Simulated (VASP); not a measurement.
Runs of VASP 6.6.1 on FrBr. The structure is that of space group F-43m (No. 216), or close to it. The cells are those of the table. 

```csv
cell,k mesh,gap on the mesh (eV),pressure (GPa)
"a = 6.046 Å, angles 60.0°, 2 atoms",4 × 4 × 4,3.56,-0.4
"a = 5.909 Å, angles 60.0°, 2 atoms",4 × 4 × 4,3.63,0.0
"a = 5.909 Å, angles 60.0°, 2 atoms",6 × 6 × 6,3.63,0.0
"a = 6.150 Å, angles 60.0°, 2 atoms",4 × 4 × 4,(b),-0.6
"a = 5.943 Å, angles 60.0°, 2 atoms",4 × 4 × 4,3.61,(a)
```

Alike in all rows: task single point; level PBE; potentials or basis VASP PAW PBE potentials, release 64 (Fr_sv, Br); no spin polarisation; cutoff (eV) 500; smearing gaussian 0.05 eV.

Task: Fill in the values left out.

Result: (a) -0.1; (b) 3.51.

Caveats: spin-orbit coupling is left out, which moves the levels of the heavy elements.

A k mesh can miss the band edges, and the runs leave out spin-orbit coupling on Br, Fr.

Time and hardware: 5 timed runs behind this (PBE single point; inputs of 2 atoms) took 19 to 34 s of wall time each (median 21 s), on one MPI rank of Intel Xeon 6975P-C (Granite Rapids). Launch command: `mpirun -np 1 vasp_std > vasp.out`. The hosts were shared with other jobs.
